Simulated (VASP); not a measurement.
Input of a VASP 6.6.1 run:

The input INCAR:

```
ALGO = Normal
EDIFF = 1E-7
ENCUT = 520
ISIF = 2
ISMEAR = 0
ISPIN = 2
LASPH = T
LCHARG = F
LMAXMIX = 4
LORBIT = 11
LREAL = F
LWAVE = F
MAGMOM = 0.625
NBANDS = 16
NELM = 150
NUPDOWN = 0.625
PREC = Accurate
SIGMA = 0.15
```

Contents of KPOINTS:

```
k-points
0
Gamma
  22 22 22
```

Contents of POSCAR:

```
Ti
1.0
    0.0000000000      2.1140031667      2.1140031667
    2.1140031667      0.0000000000      2.1140031667
    2.1140031667      2.1140031667      0.0000000000
Ti
1
Direct
    0.0000000000      0.0000000000      0.0000000000
```

Potentials or basis: VASP PAW LDA potentials, release 64 (Ti_sv).

Command:

```console
$ cat potpaw_LDA.64/Ti_sv/POTCAR > POTCAR
$ mpirun -np 1 vasp_std > vasp.out
```

Problem. Estimate the pressure.

Solution. -14.2 GPa.

Caveat: the cell stands under tension; the total moment is fixed, so each spin has its own Fermi level and the state may be an excited one.

The LDA single point behind this took 72 s of wall time on one MPI rank of Intel Xeon 6975P-C (Granite Rapids). The host was shared, so the time is rough.
